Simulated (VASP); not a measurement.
# NiGe3O4 (P1) in VASP: single point with PBE

Aim: the single point of NiGe3O4 with PBE.

Program: VASP 6.6.1. These are calculated values, not measurements. Logs are shortened: lines on timing, memory, paths and dates and some standing lists are left out, and cuts for length are marked.

## 1. The cell of the first run

The typed cell holds 8 atoms: a = 4.824 Å, b = 5.289 Å, c = 5.313 Å, α = 86.87°, β = 85.46°, γ = 97.72°.

## 2. Single point, PBE

File INCAR:

```
PREC = Accurate ; ENCUT = 520
EDIFF = 1E-6 ; ISMEAR = 0
SIGMA = 0.2 ; LREAL = False
LASPH = True ; NELM = 80
ALGO = Normal ; ISIF = 2
LWAVE = False ; LCHARG = False
GGA = PE ; NBANDS = 48
```

File KPOINTS:

```
Automatic mesh
0
Gamma
  6 4 4
```

File POSCAR:

```
NiGe3O4
1.0
   -0.3251402096      0.1973985572      4.8085922736
    5.2742470954      0.1546970080     -0.3624054749
    0.1499443879      5.3063733529      0.2142543487
Ni Ge O
1 3 4
Direct
    0.0349785178     -0.0051217890      0.0281837750
    0.7707500309      0.5180973249     -0.0289441920
    0.3031882586      0.5015594128      0.3587094745
    0.7817430161      0.0611621789      0.5636363323
   -0.0241310848      0.2781295596      0.8187869410
    0.0422620271      0.6682805268      0.1884737913
   -0.0517015999      0.8054831046      0.7514833637
    0.1029108343      0.1724096814      0.3196705142
```

Potentials or basis: VASP PAW PBE potentials, release 64 (Ni, Ge_d, O).

Started as:

```console
$ cat potpaw_PBE.64/Ni/POTCAR potpaw_PBE.64/Ge_d/POTCAR potpaw_PBE.64/O/POTCAR > POTCAR
$ mpirun -np 1 vasp_std > vasp.out
```

OUTCAR:

```text
PREC = Accurate
   ENCUT = 520
   EDIFF = 1E-6
   ISMEAR = 0
   LREAL = False
   LASPH = True
   NELM = 80
   ISIF = 2
   GGA = PE

 ion  position               nearest neighbor table
   1  0.035  0.995  0.028-   7 1.87   8 1.88   5 1.88   6 1.89   2 2.71   4 2.86
   2  0.771  0.518  0.971-   5 1.89   7 1.92   6 1.93   1 2.71   3 2.92
   3  0.303  0.502  0.359-   6 1.89   8 1.90   2 2.92
   4  0.782  0.061  0.564-   7 1.93   8 1.94   5 2.03   1 2.86
   5  0.976  0.278  0.819-   1 1.88   2 1.89   4 2.03
   6  0.042  0.668  0.188-   1 1.89   3 1.89   2 1.93
   7  0.948  0.805  0.751-   1 1.87   2 1.92   4 1.93
   8  0.103  0.172  0.320-   1 1.88   3 1.90   4 1.94

  LATTYP: Found a triclinic cell.
 ALAT       =    12.6440234016
 B/A-ratio  =     0.9580648183
 C/A-ratio  =     0.9649703192
 COS(alpha) =     0.0011475787
 COS(beta)  =     0.5812089611
 COS(gamma) =     0.8112746206

  Lattice vectors:

 A1 = (  10.3732983691,   5.8131659261,   4.2980356725)
 A2 = (   4.7739110641,   5.8558674753,   9.4690334210)
 A3 = (  10.8736344004,   0.1119954588,  -5.5334032234)

Analysis of symmetry for initial positions (statically):
=====================================================================
 Subroutine PRICEL returns:
 Original cell was already a primitive cell.

 Routine SETGRP: Setting up the symmetry group for a
 triclinic supercell.

 Subroutine GETGRP returns: Found  1 space group operations
 (whereof  1 operations were pure point group operations)
 out of a pool of  2 trial point group operations.

The static configuration has the point symmetry C_1 .

Analysis of symmetry for dynamics (positions and initial velocities):
=====================================================================
 Subroutine PRICEL returns:
 Original cell was already a primitive cell.

 Routine SETGRP: Setting up the symmetry group for a
 triclinic supercell.

 Subroutine GETGRP returns: Found  1 space group operations
 (whereof  1 operations were pure point group operations)
 out of a pool of  2 trial point group operations.

The dynamic configuration has the point symmetry C_1 .

 Subroutine INISYM returns: Found  1 space group operations
 (whereof  1 operations are pure point group operations),
 and found     1 'primitive' translations

----------------------------------------------------------------------------------------

                                     Primitive cell

  volume of cell :     133.5973

  direct lattice vectors                    reciprocal lattice vectors
    -0.325140210  0.197398557  4.808592274     0.014642536 -0.008865232  0.209315077
     5.274247095  0.154697008 -0.362405475     0.190676706 -0.005918414  0.013135851
     0.149944388  5.306373353  0.214254349    -0.006103515  0.188954956 -0.008169529

  length of vectors
     4.823612961  5.288946144  5.312813417     0.210013803  0.191220252  0.189229938

  position of ions in fractional coordinates (direct lattice)
     0.034978518  0.994878211  0.028183775
     0.770750031  0.518097325  0.971055808
     0.303188259  0.501559413  0.358709475
     0.781743016  0.061162179  0.563636332
     0.975868915  0.278129560  0.818786941
     0.042262027  0.668280527  0.188473791
     0.948298400  0.805483105  0.751483364
     0.102910834  0.172409681  0.319670514

  ion indices of the primitive-cell ions
   primitive index   ion index
                 1           1
                 2           2
                 3           3
                 4           4
                 5           5
                 6           6
                 7           7
                 8           8

----------------------------------------------------------------------------------------

 KPOINTS: Automatic mesh

Automatic generation of k-mesh.
 Grid dimensions read from file:
 generate k-points for:    6    4    4

 Generating k-lattice:

  Cartesian coordinates                     Fractional coordinates (reciprocal lattice)
     0.002440423 -0.001477539  0.034885846     0.166666667  0.000000000  0.000000000
     0.047669177 -0.001479604  0.003283963     0.000000000  0.250000000  0.000000000
    -0.001525879  0.047238739 -0.002042382     0.000000000  0.000000000  0.250000000

  Length of vectors
     0.035002301  0.047805063  0.047307485

  Shift w.r.t. Gamma in fractional coordinates (k-lattice)
     0.000000000  0.000000000  0.000000000

 Subroutine IBZKPT returns following result:
 ===========================================

 Found     52 irreducible k-points:

 Following reciprocal coordinates:
            Coordinates               Weight
  0.000000  0.000000  0.000000      1.000000
  0.166667 -0.000000 -0.000000      2.000000
  0.333333 -0.000000 -0.000000      2.000000
  0.500000 -0.000000  0.000000      1.000000
  0.000000  0.250000 -0.000000      2.000000
  0.166667  0.250000  0.000000      2.000000
[... 16 lines left out ...]
  0.333333  0.250000  0.250000      2.000000
  0.500000  0.250000  0.250000      2.000000
 [... further k-points ...]
   k-points           NKPTS =     52   k-points in BZ     NKDIM =     52   number of bands    NBANDS=     48
   number of dos      NEDOS =    301   number of ions     NIONS =      8
   total plane-waves  NPLWV =  57600
   dimension x,y,z NGX =    36 NGY =   40 NGZ =   40
   dimension x,y,z NGXF=    72 NGYF=   80 NGZF=   80
   ions per type =               1   3   4
   NGX,Y,Z   is equivalent  to a cutoff of  12.41, 12.57, 12.52 a.u.
   NGXF,Y,Z  is equivalent  to a cutoff of  24.81, 25.15, 25.03 a.u.
 SYSTEM =  unknown system
   PREC   = accura    normal or accurate (medium, high low for compatibility)
   ISTART =      0    job   : 0-new  1-cont  2-samecut
   ICHARG =      2    charge: 1-file 2-atom 10-const
   ISPIN  =      1    spin polarized calculation?
   LNONCOLLINEAR =      F non collinear calculations
   LSORBIT =      F    spin-orbit coupling
   LASPH  =      T    aspherical Exc in radial PAW
   ENCUT  =  520.0 eV  38.22 Ry    6.18 a.u.   8.97  9.83  9.88*2*pi/ulx,y,z
   NELM   =     80;   NELMIN=  2; NELMDL= -5     # of ELM steps
   EDIFF  = 0.1E-05   stopping-criterion for ELM
   LREAL  =      F    real-space projection
[... 7 lines left out ...]
   TEBEG  =    0.0;   TEEND  =   0.0 temperature during run
   PSTRESS=    0.0 pullay stress
   NELECT =      76.0000    total number of electrons
   NUPDOWN=      -1.0000    fix difference up-down
   EMIN   =  10.00;   EMAX   =-10.00  energy-range for DOS
   EFERMI =   0.00;   METHOD = LEGACY
   ISMEAR =     0;   SIGMA  =   0.20  broadening in eV -4-tet -1-fermi 0-gaus
   EFERMI_NEDOS =   21; number of points for ismear=-14 and -15
   IALGO  =     38    algorithm
   IMIX   =      4    mixing-type and parameters
     AMIX     =   0.40;   BMIX     =  1.00
     AMIX_MAG =   1.60;   BMIX_MAG =  1.00
  volume/ion in A,a.u.               =      16.70       112.69
  Fermi-wavevector in a.u.,A,eV,Ry     =   1.356480  2.563376 25.035246  1.840039
  Thomas-Fermi vector in A             =   2.483480
   LORBIT       =      0    0 simple, 1 ext, 2 COOP (PROOUT), +10 PAW based schemes
   GGA     = PE    functional components
   LHFCALC =     F    Hartree Fock is set to
   AEXX    =    0.0000 exact exchange contribution
   IVDW    =     0    specifies the selected vdW correction
   LEPSILON=     F    determine dielectric tensor
   LRPA    =     F    only Hartree local field effects (RPA)
 non-spin polarized calculation
 Gauss-broadening in eV      SIGMA  =   0.20
  energy-cutoff  :      520.00
  volume of cell :      133.60
 maximum number of plane-waves:      3614
   NGX = 17   NGY = 19   NGZ = 19

 number of electron      76.0000012 magnetization

 Free energy of the ion-electron system (eV)
  ---------------------------------------------------
  ext. energy  EPLUGINS =         0.00000000
  ---------------------------------------------------
  free energy    TOTEN  =       -46.84685295 eV

  energy without entropy =      -46.84478619  energy(sigma->0) =      -46.84581957

 E-fermi :   3.1501     XC(G=0):  -9.4241

 val. band max:        2.8962664492   @ k =   0.0000   0.5000  -0.0000
 cond. band min:       3.3303666691   @ k =   0.5000   0.5000   0.5000
 fundamental gap:      0.4341002199
 Fermi energy:         3.1501186308

 k-point     1 :       0.0000    0.0000    0.0000
  band No.  band energies     occupation
      1     -21.6279      2.00000
      2     -21.5961      2.00000
      3     -21.5753      2.00000
      4     -21.5357      2.00000
      5     -21.5115      2.00000
      6     -21.4767      2.00000
[... 40 lines left out ...]
     47       9.6312      0.00000
     48      10.2409      0.00000

 k-point     2 :       0.1667   -0.0000   -0.0000
  band No.  band energies     occupation
      1     -21.6259      2.00000
      2     -21.5956      2.00000
      3     -21.5758      2.00000
      4     -21.5364      2.00000
      5     -21.5118      2.00000
      6     -21.4768      2.00000
[... 40 lines left out ...]
     47       9.7189      0.00000
     48      10.2249      0.00000

 k-point     3 :       0.3333   -0.0000   -0.0000
  band No.  band energies     occupation
      1     -21.6217      2.00000
      2     -21.5939      2.00000
      3     -21.5774      2.00000
      4     -21.5379      2.00000
      5     -21.5123      2.00000
      6     -21.4771      2.00000
[... 40 lines left out ...]
     47       9.3030      0.00000
     48       9.9850      0.00000

 k-point     4 :       0.5000   -0.0000    0.0000
  band No.  band energies     occupation
      1     -21.6195      2.00000
      2     -21.5926      2.00000
      3     -21.5788      2.00000
      4     -21.5387      2.00000
      5     -21.5125      2.00000
      6     -21.4772      2.00000
[... 958 lines left out ...]
     47       9.8748      0.00000
     48      10.3804      0.00000

 k-point    23 :       0.3333    0.2500    0.2500
  band No.  band energies     occupation
      1     -21.6217      2.00000
      2     -21.5930      2.00000
      3     -21.5774      2.00000
      4     -21.5383      2.00000
      5     -21.5120      2.00000
      6     -21.4768      2.00000
[... 40 lines left out ...]
     47       9.9209      0.00000
     48      10.4667      0.00000

 k-point    24 :       0.5000    0.2500    0.2500
  band No.  band energies     occupation
      1     -21.6199      2.00000
      2     -21.5914      2.00000
      3     -21.5785      2.00000
      4     -21.5389      2.00000
      5     -21.5122      2.00000
      6     -21.4769      2.00000
[... 40 lines left out ...]
     47      10.1595      0.00000
     48      10.7663      0.00000

 [... further k-points ...]
[... 5 lines left out ...]
  --------------------------------------------------------------------------------------
  -------------------------------------------------------------------------------------
  Total        0.2318802      0.2156031      0.1145526     -0.0146632      0.1224983     -0.0914304
  in kB        2.7808432      2.5856397      1.3737824     -0.1758498      1.4690713     -1.0964870
  external PRESSURE =       2.2467551 kB  Pullay stress =       0.0000000 kB

 VOLUME and BASIS-vectors are now :
 -----------------------------------------------------------------------------
  energy-cutoff  :      520.00
  volume of cell :      133.60
      direct lattice vectors                 reciprocal lattice vectors
    -0.325140210  0.197398557  4.808592274     0.014642536 -0.008865232  0.209315077
     5.274247095  0.154697008 -0.362405475     0.190676706 -0.005918414  0.013135851
     0.149944388  5.306373353  0.214254349    -0.006103515  0.188954956 -0.008169529

 POSITION                                       TOTAL-FORCE (eV/Angst)
 -----------------------------------------------------------------------------------
      5.24009      0.31036     -0.18631         0.032275      0.030554      0.030851
      2.62758      5.38508      3.72651        -0.011437      0.016244     -0.042581
      2.60056      2.04089      1.35300         0.014111      0.017245      0.037594
      0.15292      3.15464      3.85768         0.004263     -0.016639     -0.058893
      1.27240      4.58045      4.76719         0.027710     -0.020711      0.003399
      3.53920      1.11184      0.00141        -0.041487      0.018758     -0.005627
      4.05267      4.29945      4.42908        -0.044665     -0.057401      0.017545
      0.92380      1.74328      0.50086         0.019231      0.011951      0.017712
 -----------------------------------------------------------------------------------
    total drift:                               -0.000102      0.000407      0.000421

  FREE ENERGIE OF THE ION-ELECTRON SYSTEM (eV)
  ---------------------------------------------------
  free  energy   TOTEN  =       -46.8468529531 eV

  energy  without entropy=      -46.8447861858  energy(sigma->0) =      -46.84581957
```

Run time: 12 min. Hardware: 1 thread of Oxide Virtual Turin-like, shared host; peak memory 0.37 GiB.

Results:

| Quantity | Value |
| --- | --- |
| Free energy | -46.8469 eV |
| Pressure | 0.2 GPa |
| Largest force | 0.075 eV/Å |
| Band gap on the k mesh | 0.43 eV (least direct gap 0.58 eV) |

Forces on the atoms (eV/Å):
```
Ni   0.032  0.031  0.031
Ge  -0.011  0.016 -0.043
Ge   0.014  0.017  0.038
Ge   0.004 -0.017 -0.059
O    0.028 -0.021  0.003
O   -0.041  0.019 -0.006
O   -0.045 -0.057  0.018
O    0.019  0.012  0.018
```

Levels at points of the mesh, in eV from the valence-band top:
```
           k point  band 35  band 36  band 37  band 38  band 39  band 40  band 41  band 42
(0.00, 0.00, 0.00)    -0.86    -0.58    -0.46    -0.17     1.34     1.70     2.45     3.94
(0.50, 0.00, 0.00)    -1.10    -0.59    -0.54    -0.45     1.26     2.69     2.93     3.33
(0.00, 0.50, 0.00)    -0.83    -0.52    -0.39     0.00     0.81     2.14     3.23     3.80
(0.50, 0.50, 0.00)    -0.74    -0.51    -0.43    -0.24     0.89     2.77     3.19     3.40
(0.00, 0.00, 0.50)    -0.97    -0.47    -0.42    -0.20     1.01     2.67     3.26     3.53
(0.50, 0.00, 0.50)    -0.77    -0.49    -0.37    -0.16     0.96     2.33     3.09     3.21
(0.00, 0.50, 0.50)    -0.86    -0.79    -0.53    -0.39     1.01     2.65     2.87     3.57
(0.50, 0.50, 0.50)    -0.87    -0.53    -0.27    -0.15     0.43     2.58     3.07     3.40
```

Caveat: the run has no spin polarisation. Spin polarisation is off, so any magnetic state and its effect on volume and gap are missing.
